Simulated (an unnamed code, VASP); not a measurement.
# PbS2: VASP beside the unnamed code

INCAR

```
ALGO = Normal ; EDIFF = 1E-6
ENCUT = 500 ; GGA = PS
GGA_COMPAT = False ; ISIF = 2
ISMEAR = 0 ; LASPH = True
LCHARG = False ; LREAL = False
LWAVE = False ; NBANDS = 20
NELM = 120 ; PREC = Accurate
SIGMA = 0.05
```

The input KPOINTS:

```
k-points
0
Gamma
  10 10 10
```

POSCAR

```
PbS2
1.0
    0.0000000000      3.3910162477      3.3910162477
    3.3910162477      0.0000000000      3.3910162477
    3.3910162477      3.3910162477      0.0000000000
Pb S
1 2
Direct
    0.0000000000      0.0000000000      0.0000000000
    0.2500000000      0.2500000000      0.2500000000
    0.7500000000      0.7500000000      0.7500000000
```

Input for the unnamed code:

```yaml
crystal:
  lattice:
    - [0.0, 3.3910162477, 3.3910162477]
    - [3.3910162477, 0.0, 3.3910162477]
    - [3.3910162477, 3.3910162477, 0.0]
  atoms:
    - { symbol: Pb, position: [0.0, 0.0, 0.0] }
    - { symbol: S, position: [0.25, 0.25, 0.25] }
    - { symbol: S, position: [0.75, 0.75, 0.75] }
basis:
  ecutwfc: 420
  ecutrho_ratio: 4
kpoints:
  mp_grid: { grid: [10, 10, 10] }
hamiltonian:
  xc: pbesol
scf:
  occupations: { method: gaussian, width: 0.05 }
output:
  forces: true
  stress: true
  eigenvalues: true
  populations: true
```

Alike in both runs: task single point; functional PBEsol; k mesh 10 × 10 × 10; occupations gaussian, width 0.05 eV; no spin polarisation.

|  | VASP | unnamed code |
| --- | --- | --- |
| version | VASP 6.6.1 | unnamed code |
| potentials or method | VASP PAW PBE potentials, release 64 (Pb_d, S) | scalar-relativistic, plane waves, PAW |
| plane-wave cutoff (eV) | 500 | 420 |
| valence electrons in the cell | 26 | 26 |

```csv
,VASP,unnamed code,unnamed code less VASP
gap on the k mesh at the Fermi level (eV),none,none,-
pressure (GPa),-2.8,-2.8,+0.01
```

VASP's potentials were made for PBE, not for PBEsol. A gap of «none» marks a metal or a gap that the smearing closes. The functional is the same, so the differences come from potentials, cutoffs and numerics.

Spin-orbit coupling is off throughout.

Run times:

|  | VASP | unnamed code |
| --- | --- | --- |
| wall time | not given | 1.6 s |
| run on | 1 core | 2 threads |
| processor | Intel Xeon 8259CL | Intel Xeon Platinum 8488C (Sapphire Rapids) |
| launch command | `mpirun -np 1 vasp_std > vasp.out` | `dft run input.yaml --threads 2 --pin off --max-ram 2662MiB --backend cpu --events-out ev --progress --plain --runs-dir out` |

Each time is that of a single run on a shared host, so it is rough. A time includes anything else that the run computed. The unnamed code was a development build. These times show the scale of the cost.
